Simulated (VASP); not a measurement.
# Be (Im-3m) in VASP: electric field gradients with PBE

Aim: the electric field gradients of Be with PBE.

All numbers are computed with VASP 6.6.1; they aren't measurements. Logs are shortened: lines on timing, memory, paths and dates and some standing lists are left out, and cuts for length are marked.

## Step 1: The cell of the first run

Symmetry: Im-3m, No. 229, cubic system. Conventional cell: a = 2.500 Å, b = 2.500 Å, c = 2.500 Å, α = 90.00°, β = 90.00°, γ = 90.00°. Within 2.9 Å of Be (site symmetry m-3m) lie 14 Be at 2.17 to 2.50 Å.

## Step 2: Electric field gradients, PBE

Input file INCAR:

```
SYSTEM = Be
PREC = Accurate
ENCUT = 520
EDIFF = 1E-8
ISMEAR = -1
SIGMA = 0.05
LREAL = .FALSE.
LASPH = .TRUE.
NELM = 60
ALGO = Normal
ISIF = 2
LWAVE = .FALSE.
LCHARG = .FALSE.
GGA = PE
LEFG = .TRUE.
NBANDS = 7
```

Input file KPOINTS:

```
Automatic mesh
0
G
  20 20 20
  0 0 0
```

Input file POSCAR:

```
Be
1.0
   -1.2500666702      1.2500666702      1.2500666702
    1.2500666702     -1.2500666702      1.2500666702
    1.2500666702      1.2500666702     -1.2500666702
Be
1
Direct
    0.0000000000      0.0000000000      0.0000000000
```

Potentials or basis: VASP PAW PBE potentials, release 64 (Be).

On the command line:

```
cat potpaw_PBE.64/Be/POTCAR > POTCAR
mpirun -np 1 vasp_std > vasp.out
```

OUTCAR:

```text
SYSTEM = Be
   PREC = Accurate
   ENCUT = 520
   EDIFF = 1E-8
   ISMEAR = -1
   LREAL = .FALSE.
   LASPH = .TRUE.
   NELM = 60
   ISIF = 2
   GGA = PE

 ion  position               nearest neighbor table
   1  0.000  0.000  0.000-

  LATTYP: Found a body centered cubic cell.
 ALAT       =     2.5001333404

  Lattice vectors:

 A1 = (  -1.2500666702,   1.2500666702,   1.2500666702)
 A2 = (   1.2500666702,  -1.2500666702,   1.2500666702)
 A3 = (   1.2500666702,   1.2500666702,  -1.2500666702)

Analysis of symmetry for initial positions (statically):
=====================================================================
 Subroutine PRICEL returns:
 Original cell was already a primitive cell.

 Routine SETGRP: Setting up the symmetry group for a
 body centered cubic supercell.

 Subroutine GETGRP returns: Found 48 space group operations
[... 9 lines left out ...]

 Routine SETGRP: Setting up the symmetry group for a
 body centered cubic supercell.

 Subroutine GETGRP returns: Found 48 space group operations
[... 11 lines left out ...]
                                     Primitive cell

  volume of cell :       7.8138

  direct lattice vectors                    reciprocal lattice vectors
    -1.250066670  1.250066670  1.250066670     0.000000000  0.399978667  0.399978667
     1.250066670 -1.250066670  1.250066670     0.399978667  0.000000000  0.399978667
     1.250066670  1.250066670 -1.250066670     0.399978667  0.399978667  0.000000000

  length of vectors
     2.165178986  2.165178986  2.165178986     0.565655255  0.565655255  0.565655255

  position of ions in fractional coordinates (direct lattice)
     0.000000000  0.000000000  0.000000000

  ion indices of the primitive-cell ions
   primitive index   ion index
                 1           1

----------------------------------------------------------------------------------------

 KPOINTS: Automatic mesh

Automatic generation of k-mesh.
 Grid dimensions read from file:
 generate k-points for:   20   20   20

 Generating k-lattice:

  Cartesian coordinates                     Fractional coordinates (reciprocal lattice)
     0.000000000  0.019998933  0.019998933     0.050000000  0.000000000  0.000000000
     0.019998933  0.000000000  0.019998933     0.000000000  0.050000000  0.000000000
     0.019998933  0.019998933  0.000000000     0.000000000  0.000000000  0.050000000

  Length of vectors
     0.028282763  0.028282763  0.028282763

  Shift w.r.t. Gamma in fractional coordinates (k-lattice)
     0.000000000  0.000000000  0.000000000

 Subroutine IBZKPT returns following result:
 ===========================================

 Found    256 irreducible k-points:

 Following reciprocal coordinates:
            Coordinates               Weight
  0.000000  0.000000  0.000000      1.000000
  0.050000  0.000000  0.000000     12.000000
  0.100000  0.000000  0.000000     12.000000
  0.150000  0.000000  0.000000     12.000000
  0.200000  0.000000  0.000000     12.000000
  0.250000  0.000000  0.000000     12.000000
[... 16 lines left out ...]
  0.200000  0.100000 -0.000000     48.000000
  0.250000  0.100000 -0.000000     48.000000
 [... further k-points ...]
   k-points           NKPTS =    256   k-points in BZ     NKDIM =    256   number of bands    NBANDS=      7
   number of dos      NEDOS =    301   number of ions     NIONS =      1
   total plane-waves  NPLWV =   4096
   dimension x,y,z NGX =    16 NGY =   16 NGZ =   16
   dimension x,y,z NGXF=    32 NGYF=   32 NGZF=   32
   ions per type =               1
   NGX,Y,Z   is equivalent  to a cutoff of  12.29, 12.29, 12.29 a.u.
   NGXF,Y,Z  is equivalent  to a cutoff of  24.57, 24.57, 24.57 a.u.
 SYSTEM =  Be
   PREC   = accura    normal or accurate (medium, high low for compatibility)
   ISTART =      0    job   : 0-new  1-cont  2-samecut
   ICHARG =      2    charge: 1-file 2-atom 10-const
   ISPIN  =      1    spin polarized calculation?
   LNONCOLLINEAR =      F non collinear calculations
   LSORBIT =      F    spin-orbit coupling
   LASPH  =      T    aspherical Exc in radial PAW
   ENCUT  =  520.0 eV  38.22 Ry    6.18 a.u.   4.03  4.03  4.03*2*pi/ulx,y,z
   NELM   =     60;   NELMIN=  2; NELMDL= -5     # of ELM steps
   EDIFF  = 0.1E-07   stopping-criterion for ELM
   LREAL  =      F    real-space projection
   EDIFFG = 0.1E-06   stopping-criterion for IOM
   NSW    =      0    number of steps for IOM
   IBRION =     -1    ionic relax: 0-MD 1-quasi-New 2-CG
   NFREE  =      0    steps in history (QN), initial steepest desc. (CG)
   ISIF   =      2    stress and relaxation
   ISYM   =      2    0-nonsym 1-usesym 2-fastsym
   POTIM  = 0.5000    time-step for ionic-motion
   TEBEG  =    0.0;   TEEND  =   0.0 temperature during run
   PSTRESS=    0.0 pullay stress
   NELECT =       2.0000    total number of electrons
   NUPDOWN=      -1.0000    fix difference up-down
   EMIN   =  10.00;   EMAX   =-10.00  energy-range for DOS
   EFERMI =   0.00;   METHOD = LEGACY
   ISMEAR =    -1;   SIGMA  =   0.05  broadening in eV -4-tet -1-fermi 0-gaus
   EFERMI_NEDOS =   21; number of points for ismear=-14 and -15
   IALGO  =     38    algorithm
   IMIX   =      4    mixing-type and parameters
     AMIX     =   0.40;   BMIX     =  1.00
     AMIX_MAG =   1.60;   BMIX_MAG =  1.00
  volume/ion in A,a.u.               =       7.81        52.73
  Fermi-wavevector in a.u.,A,eV,Ry     =   1.039437  1.964252 14.700143  1.080430
  Thomas-Fermi vector in A             =   2.173968
   LORBIT       =      0    0 simple, 1 ext, 2 COOP (PROOUT), +10 PAW based schemes
   GGA     = PE    functional components
   LHFCALC =     F    Hartree Fock is set to
   AEXX    =    0.0000 exact exchange contribution
   IVDW    =     0    specifies the selected vdW correction
   LEPSILON=     F    determine dielectric tensor
   LRPA    =     F    only Hartree local field effects (RPA)
 non-spin polarized calculation
  energy-cutoff  :      520.00
  volume of cell :        7.81
 maximum number of plane-waves:       236
   NGX =  7   NGY =  7   NGZ =  7

 number of electron       2.0000000 magnetization

 Free energy of the ion-electron system (eV)
  ---------------------------------------------------
  ext. energy  EPLUGINS =         0.00000000
  ---------------------------------------------------
  free energy    TOTEN  =        -3.66811275 eV

  energy without entropy =       -3.66699482  energy(sigma->0) =       -3.66755378

 E-fermi :   7.9826     XC(G=0): -10.6509

 val. band max:        7.9636956960   @ k =  -0.3500  -0.4000   0.0500
 cond. band min:       7.9998092074   @ k =   0.3000   0.2500   0.1500
 fundamental gap:      0.0361135114
 Fermi energy:         7.9826041750

 k-point     1 :       0.0000    0.0000    0.0000
  band No.  band energies     occupation
      1      -4.2949      2.00000
      2      27.4430      0.00000
      3      27.4430      0.00000
      4      27.4430      0.00000
      5      38.8284      0.00000
      6      38.8284      0.00000
      7      38.8284      0.00000

 k-point     2 :       0.0500    0.0000    0.0000
  band No.  band energies     occupation
      1      -4.2069      2.00000
      2      27.0080      0.00000
      3      27.0825      0.00000
      4      27.3391      0.00000
      5      37.6137      0.00000
      6      37.7208      0.00000
      7      39.4206      0.00000

 k-point     3 :       0.1000    0.0000    0.0000
  band No.  band energies     occupation
      1      -3.9428      2.00000
      2      25.6698      0.00000
      3      26.1827      0.00000
      4      27.0349      0.00000
      5      35.5551      0.00000
      6      35.9343      0.00000
      7      39.4452      0.00000

 k-point     4 :       0.1500    0.0000    0.0000
  band No.  band energies     occupation
      1      -3.5025      2.00000
      2      23.5245      0.00000
      3      25.0553      0.00000
      4      26.5595      0.00000
      5      34.2271      0.00000
      6      34.2559      0.00000
      7      39.0264      0.00000

 k-point     5 :       0.2000    0.0000    0.0000
  band No.  band energies     occupation
      1      -2.8865      2.00000
      2      20.9163      0.00000
      3      23.9114      0.00000
      4      25.9702      0.00000
      5      32.7126      0.00000
      6      33.6419      0.00000
      7      39.0811      0.00000

 k-point     6 :       0.2500    0.0000    0.0000
  band No.  band energies     occupation
      1      -2.0975      2.00000
      2      18.1769      0.00000
      3      22.8616      0.00000
      4      25.3408      0.00000
      5      31.4182      0.00000
      6      33.4600      0.00000
      7      39.5530      0.00000

 k-point     7 :       0.3000    0.0000    0.0000
  band No.  band energies     occupation
      1      -1.1435      2.00000
      2      15.5041      0.00000
      3      21.9623      0.00000
      4      24.7418      0.00000
      5      30.3537      0.00000
      6      33.5389      0.00000
      7      40.3710      0.00000
[... 121 lines left out ...]
 k-point    20 :       0.4500    0.0500    0.0000
  band No.  band energies     occupation
      1       2.6871      2.00000
      2       8.5888      0.00001
      3      20.0435      0.00000
      4      22.8217      0.00000
      5      29.4996      0.00000
      6      34.4461      0.00000
      7      44.2579      0.00000

 k-point    21 :       0.1000    0.1000    0.0000
  band No.  band energies     occupation
      1      -3.2378      2.00000
      2      23.4541      0.00000
      3      23.4952      0.00000
      4      25.7009      0.00000
      5      33.8714      0.00000
      6      34.4486      0.00000
      7      39.0175      0.00000

 k-point    22 :       0.1500    0.1000    0.0000
  band No.  band energies     occupation
      1      -2.6208      2.00000
      2      20.9584      0.00000
      3      22.3778      0.00000
      4      24.8724      0.00000
      5      33.5123      0.00000
      6      33.9202      0.00000
      7      39.2679      0.00000

 k-point    23 :       0.2000    0.1000   -0.0000
  band No.  band energies     occupation
      1      -1.8297      2.00000
      2      18.2556      0.00000
      3      21.3806      0.00000
      4      24.0652      0.00000
      5      33.3225      0.00000
      6      33.4931      0.00000
      7      39.7922      0.00000

 k-point    24 :       0.2500    0.1000   -0.0000
  band No.  band energies     occupation
      1      -0.8715      2.00000
      2      15.5984      0.00000
      3      20.5314      0.00000
      4      23.3345      0.00000
      5      32.7319      0.00000
      6      33.6890      0.00000
      7      40.5793      0.00000

 [... further k-points ...]
[... 5 lines left out ...]
  --------------------------------------------------------------------------------------
  -------------------------------------------------------------------------------------
  Total        0.0092643      0.0092643      0.0092643      0.0000000      0.0000000     -0.0000000
  in kB        1.8996065      1.8996065      1.8996065      0.0000000      0.0000000     -0.0000000
  external PRESSURE =       1.8996065 kB  Pullay stress =       0.0000000 kB

 VOLUME and BASIS-vectors are now :
 -----------------------------------------------------------------------------
  energy-cutoff  :      520.00
  volume of cell :        7.81
      direct lattice vectors                 reciprocal lattice vectors
    -1.250066670  1.250066670  1.250066670     0.000000000  0.399978667  0.399978667
     1.250066670 -1.250066670  1.250066670     0.399978667  0.000000000  0.399978667
     1.250066670  1.250066670 -1.250066670     0.399978667  0.399978667  0.000000000

 POSITION                                       TOTAL-FORCE (eV/Angst)
 -----------------------------------------------------------------------------------
      0.00000      0.00000      0.00000         0.000000      0.000000     -0.000000
 -----------------------------------------------------------------------------------
    total drift:                                0.000000      0.000000      0.000000

  FREE ENERGIE OF THE ION-ELECTRON SYSTEM (eV)
  ---------------------------------------------------
  free  energy   TOTEN  =        -3.6681127464 eV

  energy  without entropy=       -3.6669948222  energy(sigma->0) =       -3.66755378

 Electric field gradients (V/A^2)
---------------------------------------------------------------------
 ion       V_xx      V_yy      V_zz      V_xy      V_xz      V_yz
---------------------------------------------------------------------
   1       0.000    -0.000    -0.000    -0.000    -0.000    -0.000
---------------------------------------------------------------------

 Electric field gradients after diagonalization (V/A^2)
 (convention: |V_zz| > |V_xx| > |V_yy|)
----------------------------------------------------------------------
 ion       V_xx      V_yy      V_zz     asymmetry (V_yy - V_xx)/ V_zz
----------------------------------------------------------------------
   1       0.000     0.000    -0.000       0.000
----------------------------------------------------------------------

           NMR quadrupolar parameters

 Cq : quadrupolar parameter    Cq=e*Q*V_zz/h
 eta: asymmetry parameters     (V_yy - V_xx)/ V_zz
 Q  : nuclear electric quadrupole moment in mb (millibarn)
----------------------------------------------------------------------
 ion       Cq(MHz)       eta       Q (mb)
----------------------------------------------------------------------
   1      -0.000       0.000       1.000
----------------------------------------------------------------------
```

Run time: 5.1 s. Hardware: 1 thread of AMD EPYC 9R45 (Zen 5), shared host; peak memory 0.08 GiB.

Results:

```
Free energy            : -3.6681 eV
Pressure               : 0.2 GPa
Band gap on the k mesh : zero (band 1 reaches 11.97 eV, above the bottom of band 2 at 6.68 eV)
```

Levels at points of the mesh, in eV from the Fermi level:
```
           k point  band 1  band 2  band 3  band 4  band 5  band 6
(0.00, 0.00, 0.00)  -12.28   19.46   19.46   19.46   30.85   30.85
(0.50, 0.00, 0.00)   -5.24    0.40   12.32   15.53   20.47   26.36
(0.50, 0.50, 0.50)    3.99    3.99    3.99    9.84    9.84   18.49
```

Caveat: without QUAD_EFG the Cq values of the log hold for a quadrupole moment of 1 mb, not for the nuclei.
